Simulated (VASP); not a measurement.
# Si (C2/m) in VASP: a series of runs, part 2 of 2

VASP 6.6.1. Earlier steps stand in the parts before.

## Step 3: Single point, r2SCAN (the part above a cut slid along it)

The input, POSCAR:

```
Si
1.0
    2.7154700000     -2.7154700000      0.0000000000
    2.7154700000      0.0000000000     -2.7154700000
    6.7886750000      4.7520725000      4.7520725000
Si
6
Direct
    0.5312583333      0.5312583333      0.5416333333
    0.9479250000     -0.0520750000      0.2083000000
    0.1145916667      0.1145916667      0.8749666667
    0.4687583333      0.4687583333      0.7916333333
    0.8854250000      0.8854250000      0.4583000000
    0.3020916667      0.3020916667      0.1249666667
```

The input, INCAR.step1:

```
SYSTEM = Si
ALGO = Normal
EDIFF = 1E-4
ENCUT = 520
GGA = PE
ISMEAR = 0
LASPH = .True.
LCHARG = .False.
LREAL = .False.
LWAVE = .True.
NBANDS = 21
NELM = 100
PREC = Accurate
SIGMA = 0.05
```

The input, INCAR.step2:

```
SYSTEM = Si
ALGO = Normal
EDIFF = 1E-6
ENCUT = 520
ISIF = 2
ISMEAR = 0
ISTART = 1
LASPH = .True.
LCHARG = .False.
LMIXTAU = .True.
LREAL = .False.
LWAVE = .False.
METAGGA = R2SCAN
NBANDS = 21
NELM = 100
PREC = Accurate
SIGMA = 0.05
```

The input, KPOINTS:

```
k-points
0
Gamma
  8 8 3
  0 0 0
```

Potentials or basis: VASP PAW PBE potentials, release 64 (Si).

Command:

```bash
cat potpaw_PBE.64/Si/POTCAR > POTCAR
cp INCAR.step1 INCAR
mpirun -np 1 vasp_std > vasp.out
cp INCAR.step2 INCAR
mpirun -np 1 vasp_std > vasp.out
```

Wall time 10 min (1 thread of Oxide Virtual Turin-like, shared host); peak memory 0.27 GiB.

The run converged. Its results:

```yaml
Free_energy: -51.0674 eV
Pressure: -0.7 GPa
Largest_force: 1.088 eV/Å
Band_gap_on_the_k_mesh: zero (bands 12 and 13 overlap by 0.98 eV)
```

Forces on the atoms (eV/Å):
```
Si   0.023 -0.284 -0.284
Si  -0.018 -0.138 -0.138
Si   1.022 -0.264 -0.264
Si   0.018  0.138  0.138
Si  -0.023  0.284  0.284
Si  -1.022  0.264  0.264
```

Stress tensor (GPa, compression positive):
```
-7.78 -0.09 -0.09
-0.09  2.86  3.21
-0.09  3.21  2.86
```

Levels at points of the mesh, in eV from the Fermi level:
```
           k point  band 9  band 10  band 11  band 12  band 13  band 14  band 15  band 16
(0.00, 0.00, 0.00)   -0.70    -0.56    -0.49     0.41     1.47     2.47     2.58     2.67
(0.50, 0.00, 0.00)   -2.83    -2.64    -1.60    -1.43    -0.45     1.15     1.23     2.48
(0.50, 0.50, 0.00)   -3.15    -2.11    -1.95    -0.94     0.70     1.04     2.03     2.05
```

Caveat: the cell differs from its parent crystal (the part above a cut slid along it); the stress differs along the axes, from -8 to 3 GPa; the PAW data sets were made with another functional, which shifts forces and pressure a little.

## Step 4: Single point, r2SCAN (the part above a cut slid along it)

The input, POSCAR:

```
Si
1.0
    2.7154700000     -2.7154700000      0.0000000000
    2.7154700000      0.0000000000     -2.7154700000
    7.6940126980      4.2994036510      4.2994036510
Si
6
Direct
    0.4409680567      0.4409680567      0.5416333333
    0.9132013900     -0.0867986100      0.2083000000
   -0.0312652767     -0.0312652767      0.8749666667
    0.3367930567      0.3367930567      0.7916333333
    0.8090263900      0.8090263900      0.4583000000
    0.2812597233      0.2812597233      0.1249666667
```

The input, INCAR.step1:

```
PREC = Accurate
ENCUT = 520
ISMEAR = 0
SIGMA = 0.05
LREAL = F
LASPH = T
NELM = 60
NBANDS = 21
GGA = PE
ALGO = Normal
EDIFF = 1E-4
LWAVE = T
LCHARG = F
```

The input, INCAR.step2:

```
PREC = Accurate
ENCUT = 520
EDIFF = 1E-7
ISMEAR = 0
SIGMA = 0.05
LREAL = F
LASPH = T
NELM = 60
ALGO = Normal
ISIF = 2
LWAVE = F
LCHARG = F
METAGGA = R2SCAN
LMIXTAU = T
NBANDS = 21
ISTART = 1
```

The input, KPOINTS:

```
Automatic mesh
0
Gamma
  8 8 3
```

Potentials or basis: VASP PAW PBE potentials, release 64 (Si).

Command:

```bash
cat potpaw_PBE.64/Si/POTCAR > POTCAR
cp INCAR.step1 INCAR
mpirun -np 1 vasp_std > vasp.out
cp INCAR.step2 INCAR
mpirun -np 1 vasp_std > vasp.out
```

OUTCAR:

```text
PREC = Accurate
   ENCUT = 520
   EDIFF = 1E-7
   ISMEAR = 0
   LREAL = F
   LASPH = T
   NELM = 60
   ISIF = 2
   METAGGA = R2SCAN
   ISTART = 1

 ion  position               nearest neighbor table
   1  0.441  0.441  0.542-   5 2.35   5 2.35   5 2.35   4 2.35
   2  0.913  0.913  0.208-   6 2.35   6 2.35   6 2.35   5 2.35
   3  0.969  0.969  0.875-   4 2.35   4 2.35   4 2.35   6 3.09   6 3.09
   4  0.337  0.337  0.792-   1 2.35   3 2.35   3 2.35   3 2.35
   5  0.809  0.809  0.458-   1 2.35   1 2.35   1 2.35   2 2.35
   6  0.281  0.281  0.125-   2 2.35   2 2.35   2 2.35   3 3.09   3 3.09

[... 787 lines left out ...]
  -------------------------------------------------------------------------------------
  Total        2.6656934     -2.1632547     -2.1632547      1.1748507      0.2383368      1.1748495
  in kB       35.5495828    -28.8490793    -28.8490793     15.6677621      3.1784503     15.6677473
  external PRESSURE =      -7.3828586 kB  Pullay stress =       0.0000000 kB

 VOLUME and BASIS-vectors are now :
 -----------------------------------------------------------------------------
  energy-cutoff  :      520.00
  volume of cell :      120.14
      direct lattice vectors                 reciprocal lattice vectors
     2.715470000 -2.715470000  0.000000000     0.097177775 -0.271082600  0.097177775
     2.715470000  0.000000000 -2.715470000     0.097177775  0.097177775 -0.271082600
     7.694012698  4.299403651  4.299403651     0.061376729  0.061376729  0.061376729

 POSITION                                       TOTAL-FORCE (eV/Angst)
 -----------------------------------------------------------------------------------
      6.56220      1.13126      1.13126        -0.378059     -0.123955     -0.123955
      6.56220     -1.58421     -1.58421        -0.094688     -0.129700     -0.129700
     11.99314      1.13126      1.13126        -0.192840      0.308639      0.308639
      7.91994      2.48900      2.48900         0.094688      0.129700      0.129700
      7.91994     -0.22647     -0.22647         0.378059      0.123955      0.123955
      2.48900     -0.22647     -0.22647         0.192840     -0.308639     -0.308639
 -----------------------------------------------------------------------------------
    total drift:                               -0.000001     -0.000001     -0.000001

  FREE ENERGIE OF THE ION-ELECTRON SYSTEM (eV)
  ---------------------------------------------------
  free  energy   TOTEN  =       -50.9271312042 eV

  energy  without entropy=      -50.9239477308  energy(sigma->0) =      -50.92553947
```

Run time: 14 min. Hardware: 1 thread of Oxide Virtual Turin-like, shared host; peak memory 0.29 GiB.

Results:

| Property | Result |
| --- | --- |
| Free energy | -50.9271 eV |
| Pressure | -0.7 GPa |
| Largest force | 0.477 eV/Å |
| Band gap on the k mesh | zero (bands 12 and 13 overlap by 1.31 eV) |

Forces in eV/Å, atoms in the order of the input:
```
Si  -0.378 -0.124 -0.124
Si  -0.095 -0.130 -0.130
Si  -0.193  0.309  0.309
Si   0.095  0.130  0.130
Si   0.378  0.124  0.124
Si   0.193 -0.309 -0.309
```

Levels at points of the mesh, in eV from the Fermi level:
```
           k point  band 8  band 9  band 10  band 11  band 12  band 13  band 14  band 15  band 16  band 17
(0.00, 0.00, 0.00)   -0.74   -0.48    -0.48    -0.38     0.49     1.54     2.51     2.68     2.90     3.15
(0.50, 0.00, 0.00)   -2.75   -2.73    -2.38    -1.59    -1.02    -0.66     1.25     1.31     2.65     3.83
(0.50, 0.50, 0.00)   -3.78   -3.08    -1.97    -1.88    -0.20     0.28     1.30     2.10     2.29     3.04
```

Caveat: the cell differs from its parent crystal (the part above a cut slid along it); the stress differs along the axes, from -3 to 4 GPa; the PAW data sets were made with another functional, which shifts forces and pressure a little.

## Step 5: Overview

```tsv
cell	gap on the mesh (eV)	pressure (GPa)	largest force (eV/Å)
a = 3.840, b = 3.840, c = 9.423 Å, angles 87.1, 87.1, 60.0°, 6 atoms	0.27	0.1	0.73
a = 3.840, b = 3.840, c = 9.553 Å, angles 81.3, 81.3, 60.0°, 6 atoms	none	-0.7	1.09
a = 3.840, b = 3.840, c = 9.807 Å, angles 75.8, 75.8, 60.0°, 6 atoms	none	-0.7	0.48
```

Alike in all rows: task single point; level r2SCAN; potentials or basis VASP PAW PBE potentials, release 64 (Si); no spin polarisation; k mesh 8 × 8 × 3; cutoff (eV) 520; smearing gaussian 0.05 eV.

Caveats: the PAW data sets were made with another functional, which shifts forces and pressure a little; the stress differs along the axes, from -3 to 2 GPa (at least some runs); the stress differs along the axes, from -8 to 3 GPa (at least some runs); the stress differs along the axes, from -3 to 4 GPa (at least some runs).

Absolute energies hang on the potentials; compare differences alone.
